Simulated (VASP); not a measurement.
**SiGe5: single point with PBE**

SiGe5:

```
CELL_PARAMETERS angstrom
-3.69594 3.69594 2.57606
3.69594 -3.69594 2.57606
3.69594 3.69594 -2.57606
ATOMIC_POSITIONS crystal
Si 0.50000 0.50000 0.00000
Ge 0.74383 0.74383 0.48767
Ge 0.25617 0.25617 0.51233
Ge 0.74383 0.25617 0.00000
Ge 0.25617 0.74383 0.00000
Ge 0.00000 0.00000 0.00000
```

The cell was generated, and may not be a known phase.

| Quantity | Value |
| --- | --- |
| Program | VASP 6.6.1 |
| Task | single point |
| Functional | PBE |
| Potentials or basis | VASP PAW PBE potentials, release 64 (Si, Ge_d) |
| Cutoff | 500 eV |
| k mesh | 4 × 4 × 4 |
| Occupations | gaussian, width 0.2 eV |
| Spin | no spin polarisation |
| Dipole correction | no |
| Further INCAR settings | ALGO = Normal; EDIFF = 1e-06; NBANDS = 46 |

```
Pressure               : -0.1 GPa
Largest force          : 0.011 eV/Å
Band gap on the k mesh : zero (bands 37 and 38 overlap by 2.60 eV)
```

Forces in eV/Å, atoms in the order of the input:
```
Si   0.000  0.000  0.000
Ge  -0.008 -0.008  0.000
Ge   0.008  0.008  0.000
Ge   0.008 -0.008  0.000
Ge  -0.008  0.008  0.000
Ge   0.000  0.000  0.000
```

Stress tensor (GPa, compression positive):
```
-0.08  0.00  0.00
 0.00 -0.08  0.00
 0.00  0.00 -0.26
```

Levels at points of the mesh, in eV from the Fermi level:
```tsv
k point	band 35	band 36	band 37	band 38	band 39	band 40
(0.00, 0.00, 0.00)	-3.45	-3.45	-0.06	-0.06	0.51	3.22
(0.50, 0.00, 0.00)	-1.58	-0.65	-0.60	0.87	0.93	1.82
(0.50, 0.50, 0.00)	-1.66	-1.54	-1.50	-1.35	0.75	1.10
(0.50, 0.50, 0.50)	-1.68	-1.04	-0.94	-0.06	0.80	0.80
```

Run time: 3.1 min on 1 thread of Intel Xeon 8481C, with other jobs on the host, peak memory 0.27 GiB.

Caveat: the k points lie up to 0.37 Å⁻¹ apart, too coarse for converged energies and pressures of a metal.
